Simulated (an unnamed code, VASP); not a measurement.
Two plane-wave programs on KBr

Contents of INCAR:

```
SYSTEM = KBr
PREC = Accurate ; ENCUT = 520
EDIFF = 1E-6 ; ISMEAR = -1
SIGMA = 0.02 ; LREAL = .FALSE.
LASPH = .TRUE. ; NELM = 60
ALGO = Normal ; ISIF = 2
LWAVE = .FALSE. ; LCHARG = .FALSE.
GGA = PE ; NBANDS = 15
```

File KPOINTS:

```
Automatic mesh
0
G
  6 6 6
  0 0 0
```

POSCAR

```
KBr
1.0
    0.0000000000      3.3024386828      3.2654513696
    3.3024386828      0.0000000000      3.2654513696
    3.3024386828      3.3024386828      0.0000000000
K Br
1 1
Direct
    0.0000000000      0.0000000000      0.0000000000
    0.5000000000      0.5000000000      0.5000000000
```

Input for the unnamed code:

```yaml
crystal:
  lattice:
    - [0.0, 3.3024386828, 3.2654513696]
    - [3.3024386828, 0.0, 3.2654513696]
    - [3.3024386828, 3.3024386828, 0.0]
  atoms:
    - { symbol: K, position: [0.0, 0.0, 0.0] }
    - { symbol: Br, position: [0.5, 0.5, 0.5] }
kpoints:
  mp_grid: { grid: [6, 6, 6] }
  band_path:
    path:
      - [0.0, 0.0, 0.0]
      - [0.5, 0.0, 0.5]
      - [0.625, 0.25, 0.625]
      - [0.375, 0.375, 0.75]
      - [0.5, 0.5, 0.5]
      - [0.5, 0.25, 0.75]
    npoints: 1
hamiltonian:
  xc: pbe
scf:
  occupations: { method: fermi_dirac, width: 0.02 }
  n_extra_bands: 4
output:
  forces: true
  stress: true
  eigenvalues: true
```

Change from the starting cell: uniaxial_z strain -1.1%.

Alike in both runs: task single point; functional PBE; k mesh 6 × 6 × 6; occupations fermi-dirac, width 0.02 eV; no spin polarisation.

```csv
,VASP,unnamed code
version,VASP 6.6.1,unnamed code
potentials or method,"VASP PAW PBE potentials, release 64 (K_sv, Br)","plane waves, PAW"
plane-wave cutoff (eV),520,420
valence electrons in the cell,16,16
```

|  | VASP | unnamed code | unnamed code less VASP |
| --- | --- | --- | --- |
| gap on the k mesh at the Fermi level (eV) | 4.45 | 4.46 | +0.002 |
| pressure (GPa) | 0.9 | 0.9 | -0.04 |
| traceless stress, the component that is largest in VASP (GPa) | 0.27 | 0.26 | -0.005 |

Run times:

|  | unnamed code | VASP |
| --- | --- | --- |
| wall time | 1.1 s | not given |
| run on | 4 threads | 1 core |
| processor | Arm Neoverse N1 | AMD EPYC 7R43 (Zen 3) |
| launch command | `dft run input.yaml --threads 4 --pin off --max-ram 3686MiB --backend cpu --events-out ev --progress --plain --runs-dir out` | `mpirun -np 1 vasp_std > vasp.out` |

Each run was timed once on a host shared with other jobs, which can slow it. A run may also have computed things that aren't shown. The unnamed code was a development build. These times show the scale of the cost.
